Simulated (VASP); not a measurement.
# Er (Im-3m) in VASP: a series of runs

The runs below take Er through single point, with PBEsol.

All numbers are computed with VASP 6.6.1; they aren't measurements. Logs are shortened: lines on timing, memory, paths and dates and some standing lists are left out, and cuts for length are marked.

## 1. The cell of the first run

It takes space group Im-3m (No. 229, cubic). The conventional cell has a = 3.956 Å, b = 3.956 Å, c = 3.956 Å, α = 90.00°, β = 90.00°, γ = 90.00°. Er (site symmetry m-3m) has 14 Er at 3.43 to 3.96 Å within 4.5 Å.

This isn't the form of Er at room conditions, which is hcp.

## 2. Single point, PBEsol, collinear spin, ferromagnetic start

The input, INCAR:

```
  PREC = Accurate
  ENCUT = 600
  EDIFF = 1E-6
  ISMEAR = 0
  SIGMA = 0.15
  LREAL = F
  LASPH = T
  NELM = 200
  ALGO = Normal
  ISIF = 2
  LWAVE = F
  LCHARG = F
  ISPIN = 2
  MAGMOM = 3
  LORBIT = 11
  LMAXMIX = 6
  GGA = PS
  NBANDS = 21
  GGA_COMPAT = F
```

The input, KPOINTS:

```
Automatic mesh
0
Gamma
  3 3 3
```

The input, POSCAR:

```
Er
1.0
   -1.9779380000      1.9779380000      1.9779380000
    1.9779380000     -1.9779380000      1.9779380000
    1.9779380000      1.9779380000     -1.9779380000
Er
1
Direct
    0.0000000000      0.0000000000      0.0000000000
```

Potentials or basis: VASP PAW PBE potentials, release 64 (Er).

Command:

```sh
$ cat potpaw_PBE.64/Er/POTCAR > POTCAR
$ mpirun -np 1 vasp_std > vasp.out
```

OUTCAR:

```text
PREC = Accurate
   ENCUT = 600
   EDIFF = 1E-6
   ISMEAR = 0
   LREAL = F
   LASPH = T
   NELM = 200
   ISIF = 2
   ISPIN = 2
   LORBIT = 11
   GGA = PS

 ion  position               nearest neighbor table
   1  0.000  0.000  0.000-

  LATTYP: Found a body centered cubic cell.
 ALAT       =     3.9558760000

  Lattice vectors:

 A1 = (  -1.9779380000,   1.9779380000,   1.9779380000)
 A2 = (   1.9779380000,  -1.9779380000,   1.9779380000)
 A3 = (   1.9779380000,   1.9779380000,  -1.9779380000)

Analysis of symmetry for initial positions (statically):
=====================================================================
 Subroutine PRICEL returns:
 Original cell was already a primitive cell.

 Routine SETGRP: Setting up the symmetry group for a
 body centered cubic supercell.

 Subroutine GETGRP returns: Found 48 space group operations
 (whereof 48 operations were pure point group operations)
 out of a pool of 48 trial point group operations.

The static configuration has the point symmetry O_h .

Analysis of symmetry for dynamics (positions and initial velocities):
=====================================================================
 Subroutine PRICEL returns:
 Original cell was already a primitive cell.

 Routine SETGRP: Setting up the symmetry group for a
 body centered cubic supercell.

 Subroutine GETGRP returns: Found 48 space group operations
 (whereof 48 operations were pure point group operations)
 out of a pool of 48 trial point group operations.

The dynamic configuration has the point symmetry O_h .

Analysis of structural, dynamic, and magnetic symmetry:
=====================================================================
 Subroutine PRICEL returns:
 Original cell was already a primitive cell.

 Routine SETGRP: Setting up the symmetry group for a
 body centered cubic supercell.

 Subroutine GETGRP returns: Found 48 space group operations
 (whereof 48 operations were pure point group operations)
 out of a pool of 48 trial point group operations.

The overall configuration has the point symmetry O_h .

 Subroutine INISYM returns: Found 48 space group operations
 (whereof 48 operations are pure point group operations),
 and found     1 'primitive' translations

----------------------------------------------------------------------------------------

                                     Primitive cell

  volume of cell :      30.9527

  direct lattice vectors                    reciprocal lattice vectors
    -1.977938000  1.977938000  1.977938000     0.000000000  0.252788510  0.252788510
     1.977938000 -1.977938000  1.977938000     0.252788510  0.000000000  0.252788510
     1.977938000  1.977938000 -1.977938000     0.252788510  0.252788510  0.000000000

  length of vectors
     3.425889110  3.425889110  3.425889110     0.357496939  0.357496939  0.357496939

  position of ions in fractional coordinates (direct lattice)
     0.000000000  0.000000000  0.000000000

  ion indices of the primitive-cell ions
   primitive index   ion index
                 1           1

----------------------------------------------------------------------------------------

 KPOINTS: Automatic mesh

Automatic generation of k-mesh.
 Grid dimensions read from file:
 generate k-points for:    3    3    3

 Generating k-lattice:

  Cartesian coordinates                     Fractional coordinates (reciprocal lattice)
     0.000000000  0.084262837  0.084262837     0.333333333  0.000000000  0.000000000
     0.084262837  0.000000000  0.084262837     0.000000000  0.333333333  0.000000000
     0.084262837  0.084262837  0.000000000     0.000000000  0.000000000  0.333333333

  Length of vectors
     0.119165646  0.119165646  0.119165646

  Shift w.r.t. Gamma in fractional coordinates (k-lattice)
     0.000000000  0.000000000  0.000000000

 Subroutine IBZKPT returns following result:
 ===========================================

 Found      4 irreducible k-points:

 Following reciprocal coordinates:
            Coordinates               Weight
  0.000000  0.000000  0.000000      1.000000
  0.333333  0.000000  0.000000     12.000000
  0.333333  0.333333  0.000000      8.000000
 -0.333333  0.333333  0.333333      6.000000
   k-points           NKPTS =      4   k-points in BZ     NKDIM =      4   number of bands    NBANDS=     21
   number of dos      NEDOS =    301   number of ions     NIONS =      1
   total plane-waves  NPLWV =  21952
   dimension x,y,z NGX =    28 NGY =   28 NGZ =   28
   dimension x,y,z NGXF=    56 NGYF=   56 NGZF=   56
   ions per type =               1
   NGX,Y,Z   is equivalent  to a cutoff of  13.59, 13.59, 13.59 a.u.
   NGXF,Y,Z  is equivalent  to a cutoff of  27.17, 27.17, 27.17 a.u.
 SYSTEM =  unknown system
   PREC   = accura    normal or accurate (medium, high low for compatibility)
   ISTART =      0    job   : 0-new  1-cont  2-samecut
   ICHARG =      2    charge: 1-file 2-atom 10-const
   ISPIN  =      2    spin polarized calculation?
   LNONCOLLINEAR =      F non collinear calculations
   LSORBIT =      F    spin-orbit coupling
   LASPH  =      T    aspherical Exc in radial PAW
   ENCUT  =  600.0 eV  44.10 Ry    6.64 a.u.   6.84  6.84  6.84*2*pi/ulx,y,z
   NELM   =    200;   NELMIN=  2; NELMDL= -5     # of ELM steps
   EDIFF  = 0.1E-05   stopping-criterion for ELM
   LREAL  =      F    real-space projection
[... 7 lines left out ...]
   TEBEG  =    0.0;   TEEND  =   0.0 temperature during run
   PSTRESS=    0.0 pullay stress
   NELECT =      22.0000    total number of electrons
   NUPDOWN=      -1.0000    fix difference up-down
   EMIN   =  10.00;   EMAX   =-10.00  energy-range for DOS
   EFERMI =   0.00;   METHOD = LEGACY
   ISMEAR =     0;   SIGMA  =   0.15  broadening in eV -4-tet -1-fermi 0-gaus
   EFERMI_NEDOS =   21; number of points for ismear=-14 and -15
   IALGO  =     38    algorithm
   IMIX   =      4    mixing-type and parameters
     AMIX     =   0.40;   BMIX     =  1.00
     AMIX_MAG =   1.60;   BMIX_MAG =  1.00
  volume/ion in A,a.u.               =      30.95       208.88
  Fermi-wavevector in a.u.,A,eV,Ry     =   1.460998  2.760887 29.041855  2.134516
  Thomas-Fermi vector in A             =   2.577382
   LORBIT       =     11    0 simple, 1 ext, 2 COOP (PROOUT), +10 PAW based schemes
   GGA     = PS    functional components
   LHFCALC =     F    Hartree Fock is set to
   AEXX    =    0.0000 exact exchange contribution
   IVDW    =     0    specifies the selected vdW correction
   LEPSILON=     F    determine dielectric tensor
   LRPA    =     F    only Hartree local field effects (RPA)
 spin polarized calculation
 Gauss-broadening in eV      SIGMA  =   0.15
  energy-cutoff  :      600.00
  volume of cell :       30.95
 maximum number of plane-waves:      1055
   NGX = 13   NGY = 13   NGZ = 13

 number of electron      22.0000015 magnetization       2.7184216

 Free energy of the ion-electron system (eV)
  ---------------------------------------------------
  ext. energy  EPLUGINS =         0.00000000
  ---------------------------------------------------
  free energy    TOTEN  =        -5.11422471 eV

  energy without entropy =       -4.97758831  energy(sigma->0) =       -5.04590651

 E-fermi :   2.4431     XC(G=0): -10.2747

 val. band max:        2.4173859362   @ k =   0.3333   0.0000   0.0000
 cond. band min:       2.4546980779   @ k =   0.3333   0.0000   0.0000
 fundamental gap:      0.0373121417
 Fermi energy:         2.4431247254

 spin component 1

 k-point     1 :       0.0000    0.0000    0.0000
  band No.  band energies     occupation
      1     -46.9559      1.00000
      2     -20.7727      1.00000
      3     -20.7727      1.00000
      4     -20.7727      1.00000
      5      -3.0972      1.00000
      6      -0.1059      1.00000
[... 13 lines left out ...]
     20      13.6411      0.00000
     21      21.3201      0.00000

 k-point     2 :       0.3333    0.0000    0.0000
  band No.  band energies     occupation
      1     -46.9188      1.00000
      2     -21.2694      1.00000
      3     -20.9307      1.00000
      4     -20.7757      1.00000
      5      -0.5789      1.00000
      6      -0.1945      1.00000
[... 13 lines left out ...]
     20      17.1181      0.00000
     21      18.5417      0.00000

 k-point     3 :       0.3333    0.3333    0.0000
  band No.  band energies     occupation
      1     -46.9001      1.00000
      2     -21.2229      1.00000
      3     -21.2229      1.00000
      4     -20.8553      1.00000
      5      -0.2398      1.00000
      6       0.2815      1.00000
[... 13 lines left out ...]
     20      14.9629      0.00000
     21      18.2376      0.00000

 k-point     4 :      -0.3333    0.3333    0.3333
  band No.  band energies     occupation
      1     -46.8885      1.00000
      2     -21.2032      1.00000
      3     -21.1083      1.00000
      4     -21.1083      1.00000
      5      -0.2626      1.00000
      6       0.2597      1.00000
[... 13 lines left out ...]
     20      14.2533      0.00000
     21      18.8756      0.00000
 Fermi energy:         2.4431247254

 spin component 2

 k-point     1 :       0.0000    0.0000    0.0000
  band No.  band energies     occupation
      1     -45.8688      1.00000
      2     -19.9518      1.00000
      3     -19.9518      1.00000
      4     -19.9518      1.00000
      5      -2.7255      1.00000
      6       1.8477      1.00000
[... 13 lines left out ...]
     20      13.9886      0.00000
     21      21.7140      0.00000

 k-point     2 :       0.3333    0.0000    0.0000
  band No.  band energies     occupation
      1     -45.8289      1.00000
      2     -20.4782      1.00000
      3     -20.1181      1.00000
      4     -19.9552      1.00000
      5      -0.1930      1.00000
      6       1.8855      1.00000
[... 13 lines left out ...]
     20      17.6257      0.00000
     21      18.9261      0.00000

 k-point     3 :       0.3333    0.3333    0.0000
  band No.  band energies     occupation
      1     -45.8089      1.00000
      2     -20.4283      1.00000
      3     -20.4283      1.00000
      4     -20.0389      1.00000
      5       1.9341      1.00000
      6       1.9342      1.00000
[... 13 lines left out ...]
     20      15.4315      0.00000
     21      18.6515      0.00000

 k-point     4 :      -0.3333    0.3333    0.3333
  band No.  band energies     occupation
      1     -45.7965      1.00000
      2     -20.4074      1.00000
      3     -20.3054      1.00000
      4     -20.3054      1.00000
      5       1.5010      1.00000
      6       1.6918      1.00000
[... 13 lines left out ...]
     20      14.7226      0.00000
     21      19.3682      0.00000

------------------------ aborting loop because EDIFF is reached ----------------------------------------

  FORCE on cell =-STRESS in cart. coord.  units (eV):
  Direction    XX          YY          ZZ          XY          YZ          ZX
  --------------------------------------------------------------------------------------
  -------------------------------------------------------------------------------------
  Total       -0.1460509     -0.1460509     -0.1460509     -0.0000000      0.0000000     -0.0000000
  in kB       -7.5599135     -7.5599135     -7.5599135     -0.0000000      0.0000000     -0.0000000
  external PRESSURE =      -7.5599135 kB  Pullay stress =       0.0000000 kB

 VOLUME and BASIS-vectors are now :
 -----------------------------------------------------------------------------
  energy-cutoff  :      600.00
  volume of cell :       30.95
      direct lattice vectors                 reciprocal lattice vectors
    -1.977938000  1.977938000  1.977938000     0.000000000  0.252788510  0.252788510
     1.977938000 -1.977938000  1.977938000     0.252788510  0.000000000  0.252788510
     1.977938000  1.977938000 -1.977938000     0.252788510  0.252788510  0.000000000

 POSITION                                       TOTAL-FORCE (eV/Angst)
 -----------------------------------------------------------------------------------
      0.00000      0.00000      0.00000        -0.000000      0.000000     -0.000000
 -----------------------------------------------------------------------------------
    total drift:                               -0.000000     -0.000000     -0.000000

  FREE ENERGIE OF THE ION-ELECTRON SYSTEM (eV)
  ---------------------------------------------------
  free  energy   TOTEN  =        -5.1142247127 eV

  energy  without entropy=       -4.9775883062  energy(sigma->0) =       -5.04590651

 total charge

# of ion       s       p       d       f       tot
--------------------------------------------------
    1        2.136   5.731   0.406  11.391  19.665

 magnetization (x)

# of ion       s       p       d       f       tot
--------------------------------------------------
    1        0.007  -0.011   0.111   2.381   2.489
```

Wall time 40 s (1 thread of Intel Xeon (Emerald Rapids), shared host); peak memory 0.18 GiB.

What came out:

```yaml
Free_energy: -5.1142 eV
Pressure: -0.8 GPa
Net_moment: 2.72 μB per cell
Site_moments: Er +2.49 μB
Valence_electrons_inside_the_program's_atomic_spheres: Er 19.66
```

Levels at points of the mesh, in eV from the Fermi level:
Spin up:
```
           k point  band 9  band 10  band 11  band 12  band 13  band 14  band 15  band 16
(0.00, 0.00, 0.00)   -2.07    -1.90    -1.90    -1.90     2.37     2.37     2.37     4.63
```
Spin down:
| k point | band 6 | band 7 | band 8 | band 9 | band 10 | band 11 | band 12 | band 13 |
| --- | --- | --- | --- | --- | --- | --- | --- | --- |
| (0.00, 0.00, 0.00) | -0.60 | -0.60 | -0.60 | 0.06 | 0.06 | 0.06 | 0.34 | 2.79 |

Caveat: the k points lie up to 0.75 Å⁻¹ apart; the magnetic or orbital state may not be the lowest; the PAW data sets were made with another functional, which shifts forces and pressure a little; spin-orbit coupling is left out, which moves the levels of the heavy elements; semilocal functionals describe open f shells poorly, which spoils levels, moments and volumes. The state reached can hang on the start; a lower one may exist.

## 3. Single point, PBEsol, collinear spin, ferromagnetic start

The input, INCAR:

```
PREC = Accurate
ENCUT = 600
EDIFF = 1E-6
ISMEAR = 0
SIGMA = 0.15
LREAL = F
LASPH = T
NELM = 200
ALGO = Normal
ISIF = 2
LWAVE = F
LCHARG = F
ISPIN = 2
MAGMOM = 3
LORBIT = 11
LMAXMIX = 6
GGA = PS
NBANDS = 21
GGA_COMPAT = F
```

The input, KPOINTS:

```
Automatic mesh
0
Gamma
  4 4 4
```

POSCAR is that of step 2.

Potentials or basis: VASP PAW PBE potentials, release 64 (Er).

Command:

```sh
$ cat potpaw_PBE.64/Er/POTCAR > POTCAR
$ mpirun -np 1 vasp_std > vasp.out
```

It took 37 s on 1 thread of Intel Xeon 8481C, shared host; peak memory 0.18 GiB.

Results (log left out):

* Free energy: -5.3682 eV
* Pressure: 1.1 GPa
* Net moment: 2.30 μB per cell
* Site moments: Er +2.37 μB
* Valence electrons inside the program's atomic spheres: Er 19.63

Levels at points of the mesh, in eV from the Fermi level:
Spin up:
```tsv
k point	band 8	band 9	band 10	band 11	band 12	band 13	band 14	band 15	band 16	band 17
(0.00, 0.00, 0.00)	-2.61	-1.76	-1.69	-1.69	-1.69	2.55	2.55	2.55	4.83	4.83
(0.50, 0.00, 0.00)	-1.95	-1.89	-1.78	-1.74	-1.70	0.77	1.24	4.67	5.65	7.74
(0.50, 0.50, 0.50)	-1.96	-1.79	-1.79	-1.79	-1.13	-1.13	6.34	6.34	6.34	7.00
```
Spin down:
```tsv
k point	band 8	band 9	band 10	band 11	band 12	band 13
(0.00, 0.00, 0.00)	-0.33	-0.33	0.02	0.02	0.02	2.70
(0.50, 0.00, 0.00)	-0.42	-0.34	0.11	0.12	0.20	0.86
(0.50, 0.50, 0.50)	-0.46	-0.46	-0.46	0.26	0.26	0.26
```

Caveat: the k points lie up to 0.56 Å⁻¹ apart; the magnetic or orbital state may not be the lowest; the PAW data sets were made with another functional, which shifts forces and pressure a little; spin-orbit coupling is left out, which moves the levels of the heavy elements; semilocal functionals describe open f shells poorly, which spoils levels, moments and volumes. The state reached can hang on the start; a lower one may exist.

## 4. Single point, PBEsol, collinear spin, ferromagnetic start

The input, INCAR:

```
  PREC = Accurate
  ENCUT = 600
  EDIFF = 1E-6
  ISMEAR = 0
  SIGMA = 0.15
  LREAL = F
  LASPH = T
  NELM = 200
  ALGO = Normal
  ISIF = 2
  LWAVE = F
  LCHARG = F
  ISPIN = 2
  MAGMOM = 3
  LORBIT = 11
  LMAXMIX = 6
  GGA = PS
  NBANDS = 21
  GGA_COMPAT = F
```

The input, KPOINTS:

```
regular mesh
0
Gamma
  8 8 8
```

POSCAR is that of step 3.

Command:

```sh
$ cat potpaw_PBE.64/Er/POTCAR > POTCAR
$ mpirun -np 1 vasp_std > vasp.out
```

It used 120 s of CPU time on 1 thread of Intel(R) Xeon(R) Processor (Emerald Rapids) (shared host).

Results (log left out):

```
Free energy                                           : -5.3662 eV
Pressure                                              : 0.2 GPa
Net moment                                            : 2.22 μB per cell
Site moments                                          : Er +2.33 μB
Valence electrons inside the program's atomic spheres : Er 19.64
```

Levels at points of the mesh, in eV from the Fermi level:
Spin up:
```csv
k point,band 8,band 9,band 10,band 11,band 12,band 13,band 14,band 15,band 16,band 17
"(0.00, 0.00, 0.00)",-2.59,-1.74,-1.68,-1.68,-1.68,2.51,2.51,2.51,4.81,4.81
"(0.50, 0.00, 0.00)",-1.98,-1.88,-1.77,-1.73,-1.68,0.73,1.22,4.64,5.62,7.71
"(0.50, 0.50, 0.50)",-1.95,-1.78,-1.78,-1.78,-1.16,-1.16,6.30,6.30,6.30,6.97
```
Spin down:
| k point | band 6 | band 7 | band 8 | band 9 | band 10 | band 11 | band 12 | band 13 | band 14 | band 15 |
| --- | --- | --- | --- | --- | --- | --- | --- | --- | --- | --- |
| (0.00, 0.00, 0.00) | -0.59 | -0.33 | -0.33 | -0.33 | 0.01 | 0.01 | 0.01 | 2.64 | 2.64 | 2.64 |
| (0.50, 0.00, 0.00) | -0.74 | -0.45 | -0.42 | -0.34 | 0.11 | 0.11 | 0.20 | 0.78 | 1.28 | 4.75 |
| (0.50, 0.50, 0.50) | -1.25 | -0.83 | -0.46 | -0.46 | -0.46 | 0.26 | 0.26 | 0.26 | 6.32 | 6.32 |

Caveat: the magnetic or orbital state may not be the lowest; the PAW data sets were made with another functional, which shifts forces and pressure a little; spin-orbit coupling is left out, which moves the levels of the heavy elements; semilocal functionals describe open f shells poorly, which spoils levels, moments and volumes.

## 5. Summary

```csv
k mesh,gap on the mesh (eV),pressure (GPa),moment (μB)
3 × 3 × 3,none,-0.8,2.72
4 × 4 × 4,none,1.1,2.30
8 × 8 × 8,none,0.2,2.22
```

Alike in all rows: task single point; level PBEsol; potentials or basis VASP PAW PBE potentials, release 64 (Er); spin collinear, ferromagnetic start; cell as given; cutoff (eV) 600; smearing gaussian 0.15 eV.

Caveats: some runs use coarse meshes; the magnetic or orbital state may not be the lowest; the PAW data sets were made with another functional, which shifts forces and pressure a little; spin-orbit coupling is left out, which moves the levels of the heavy elements; semilocal functionals describe open f shells poorly, which spoils levels, moments and volumes.

Absolute energies hang on the potentials; compare differences alone.

The gap in the log of VASP goes by the Fermi energy; the results here count the filled bands.